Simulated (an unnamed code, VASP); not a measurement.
InAs3 in VASP and in the unnamed code

```xyz
4
Lattice="4.6290 0.0000 0.0000 -2.3145 4.0089 0.0000 0.0000 0.0000 4.8855" Properties=species:S:1:pos:R:3 pbc="T T T"
In    0.0000    0.0000    0.0000
As    0.0000    0.0000    2.4427
As    0.0000    2.6726    0.0000
As    2.3145    1.3363    0.0000
```

Alike in both runs: task relaxation of cell and atoms; functional PBE; k mesh 6 × 6 × 4; occupations gaussian, width 0.1 eV; no spin polarisation.

|  | VASP | unnamed code |
| --- | --- | --- |
| version | VASP 6.6.1 | unnamed code |
| potentials or method | VASP PAW PBE potentials, release 64 (In_d, As), cutoff 500 eV | scalar-relativistic, plane waves, PAW |
| valence electrons in the cell | 28 | 58 |

```tsv
	VASP	unnamed code	unnamed code less VASP
gap on the k mesh at the Fermi level, each at its own relaxed structure (eV)	none	none	-
relaxed volume (Å³/atom)	29.02	29.00	-0.023
relaxed length of the cell vector where the two differ most in proportion (Å)	5.266	5.279	+0.0129
```

A gap of «none» marks a metal or a gap that the smearing closes. VASP's potentials hold 28 valence electrons a cell and the unnamed code's 58, so a difference there can come from the potentials and not from the codes.

Noted on VASP's run: the volume moved by over 15 %.

Cost of the runs:

- unnamed code: 27 s of wall time on 1 thread of an Intel Xeon Platinum 8259CL (Skylake/Cascade Lake), started by `dft run input.yaml --threads 1 --pin off --max-ram 2560MiB --backend cpu --events-out ev --progress --plain --runs-dir out`.

Each time is that of a single run on a host shared with other jobs, which can slow it. The unnamed code's time covers its whole relaxation, of 5 steps. The unnamed code was a development build. These times show the scale of the cost.
